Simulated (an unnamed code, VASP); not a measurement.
## PbO: VASP beside the unnamed code

```
Pb O
1.0
     4.01414    0.00000    0.00000
     0.00000    3.93466    0.00000
     0.00000    0.00000    5.02200
Pb O
2 2
Direct
  0.00000 0.50000 0.23510
  0.50000 0.00000 0.76490
  0.00000 0.00000 0.00000
  0.50000 0.50000 0.00000
```

Change from the starting cell: strain +0.0100 x Voigt [1, -1, 0, 0, 0, 0], atoms carried along.

Alike in both runs: task single point; functional PBE; k mesh 8 × 8 × 6; occupations gaussian, width 0.05 eV; no spin polarisation.

```csv
,VASP,unnamed code
version,VASP 6.6.1,unnamed code
potentials or method,"VASP PAW PBE potentials, release 64 (Pb_d, O)","scalar-relativistic, plane waves, PAW"
plane-wave cutoff (eV),520,420
valence electrons in the cell,40,40
```

The unnamed code gave:

* gap on the k mesh at the Fermi level (eV): 1.23
* least direct gap on the mesh (eV): 2.33
* pressure (GPa): 4.9
* traceless stress, the component that is largest in VASP (GPa): 1.09
* rms of the force components (eV/Å): 0.201

**Question.** What did VASP give for the same quantities?

**Answer.** gap on the k mesh at the Fermi level (eV): 1.24; least direct gap on the mesh (eV): 2.32; pressure (GPa): 5.0; traceless stress, the component that is largest in VASP (GPa): 1.12; rms of the force components (eV/Å): 0.218.

Atom by atom the forces differ by 0.018 eV/Å (rms over components).

Neither program's run includes spin-orbit coupling.

Cost of the runs:

- unnamed code: 11 s of wall time on 1 thread of an Arm Neoverse V1, started by `dft run input.yaml --threads 1 --pin off --max-ram 2560MiB --backend cpu --events-out ev --progress --plain --runs-dir out`.

Each run was timed once on a shared host, so it is rough. A time includes anything else that the run computed. The unnamed code was a development build.
